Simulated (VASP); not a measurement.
Write the native input for VASP 6.6.1 that does the following.

| Property | Result |
| --- | --- |
| Task | single point |
| Functional | PBEsol |
| Potentials or basis | VASP PAW PBE potentials, release 64 (V_sv, Si) |
| Cutoff | 520 eV |
| k mesh | 3 × 3 × 3 |
| Occupations | gaussian, width 0.05 eV |
| Spin | collinear spin, ferromagnetic start |
| Starting moments | [2.5, 0.0, 0.0, 0.0, 0.0, 0.0, 0.0, 0.0, 0.0, 0.0, 0.0, 0.0, 0.0, 0.0, 0.0, 0.0, 0.0] μB |
| Fixed moment | 2.5 μB |
| Hubbard terms | V d U = 3.0 eV |
| Dipole correction | no |
| Further INCAR settings | LREAL = Auto; ALGO = Normal; EDIFF = 1e-07; NBANDS = 56 |

The structure of VSi16 lies in POSCAR:

```
VSi16
1.0
    0.0000000000      5.4370000000      5.4370000000
    5.4370000000      0.0000000000      5.4370000000
    5.4370000000      5.4370000000      0.0000000000
V Si
1 16
Direct
    0.2500000000      0.2500000000      0.2500000000
    1.0000000000      1.0000000000      0.0000000000
    0.9982754286      0.9982754286      0.5017245714
    0.9982754286      0.5017245714      0.9982754286
    0.9982754286      0.5017245714      0.5017245714
    0.5017245714      0.9982754286      0.9982754286
    0.5017245714      0.9982754286      0.5017245714
    0.5017245714      0.5017245714      0.9982754286
    0.5000000000      0.5000000000      0.5000000000
    0.1202329609      0.1202329609      0.1202329609
    0.1202329609      0.1202329609      0.6393011174
    0.1202329609      0.6393011174      0.1202329609
    0.1280489191      0.6239836936      0.6239836936
    0.6393011174      0.1202329609      0.1202329609
    0.6239836936      0.1280489191      0.6239836936
    0.6239836936      0.6239836936      0.1280489191
    0.6239836936      0.6239836936      0.6239836936
```

One way to write it, as run:

INCAR

```
SYSTEM = VSi16
ALGO     = Normal         ! electronic algorithm
EDIFF    = 1E-7           ! SCF threshold, eV
ENCUT    = 520            ! plane-wave cutoff, eV
GGA      = PS             ! functional
ISIF     = 2              ! what is computed and relaxed
ISMEAR   = 0              ! smearing method
ISPIN    = 2              ! spin polarisation
LASPH    = .True.         ! aspherical terms in the spheres
LCHARG   = .True.         ! write CHGCAR
LDAU     = .True.         ! DFT+U
LDAUJ    = 0 0          
LDAUL    = 2 -1           ! shell
LDAUPRINT= 1            
LDAUTYPE = 2            
LDAUU    = 3 0            ! U, eV
LELF     = .True.         ! ELF
LMAXMIX  = 4              ! l up to which the mixer works
LORBIT   = 11             ! projections on sites
LREAL    = Auto         
LVHAR    = .True.       
LWAVE    = .False.        ! write WAVECAR
MAGMOM   = 2.5 0 0 0 0 0 0 0 0 0 0 0 0 0 0 0 0 ! initial moments
NBANDS   = 56             ! bands
NELM     = 150            ! most SCF steps
NUPDOWN  = 2.5            ! fixed moment
PREC     = Accurate       ! precision mode
SIGMA    = 0.05           ! smearing width, eV
```

KPOINTS

```
k-points
0
Gamma
  3 3 3
  0 0 0
```

Potentials or basis: VASP PAW PBE potentials, release 64 (V_sv, Si).

The run is started by

```bash
$ cat potpaw_PBE.64/V_sv/POTCAR potpaw_PBE.64/Si/POTCAR > POTCAR
$ mpirun -np 1 vasp_std > vasp.out
```

It gave:

* Pressure: 1.3 GPa
* Largest force: 0.239 eV/Å
* Net moment: 2.50 μB per cell
* Site moments: V +2.28; Si +0.02, +0.00, -0.01 (each value once) μB
* Valence electrons inside the program's atomic spheres: V 11.66; Si 1.73, 1.68, 1.70 (each value once)

Caveat: the PAW data sets were made with another functional, which shifts forces and pressure a little; the total moment is fixed, so each spin has its own Fermi level and the state may be an excited one; the U is typed as a test and isn't derived for this compound.

Run time: 3.7 min on 1 thread of Intel(R) Xeon(R) 6975P-C (Granite Rapids), on a shared host, peak memory 0.66 GiB.
